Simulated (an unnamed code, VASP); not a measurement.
# Two plane-wave programs on ZrTi3C4

```xyz
8
Lattice="-2.2243 2.2243 4.4291 2.2243 -2.2243 4.4291 2.2243 2.2243 -4.4291" Properties=species:S:1:pos:R:3 pbc="T T T"
Zr    0.0000    0.0000    0.0000
Ti    0.0000    0.0000    4.4291
Ti    0.0000    2.2243    2.2146
Ti    2.2243    0.0000    2.2146
C     0.0000    0.0000    6.5900
C     0.0000    0.0000    2.2682
C     0.0000    2.2243    0.0000
C     2.2243    0.0000    0.0000
```

Alike in both runs: task single point; functional PBE; k mesh 12 × 12 × 12; occupations gaussian, width 0.1 eV; no spin polarisation.

```csv
,VASP,unnamed code
version,VASP 6.6.1,unnamed code
potentials or method,"VASP PAW PBE potentials, release 64 (Zr_sv, Ti_sv, C)","scalar-relativistic, plane waves, PAW"
plane-wave cutoff (eV),600,420
valence electrons in the cell,64,64
```

VASP gave:

```
gap on the k mesh at the Fermi level (eV) : none
pressure (GPa)                            : 0.1
```

What did the unnamed code give for the same quantities?

gap on the k mesh at the Fermi level (eV): none; pressure (GPa): 0.0.

A gap of «none» marks a metal or a gap that the smearing closes.

Time and hardware:

- unnamed code: 177 s of wall time on 1 thread of an Arm Neoverse V1, started by `dft run input.yaml --threads 1 --pin off --max-ram 2560MiB --backend cpu --events-out ev --progress --plain --runs-dir out`.

Each run was timed once on a host shared with other jobs, which can slow it. A run may also have computed things that aren't shown. The unnamed code was a development build.
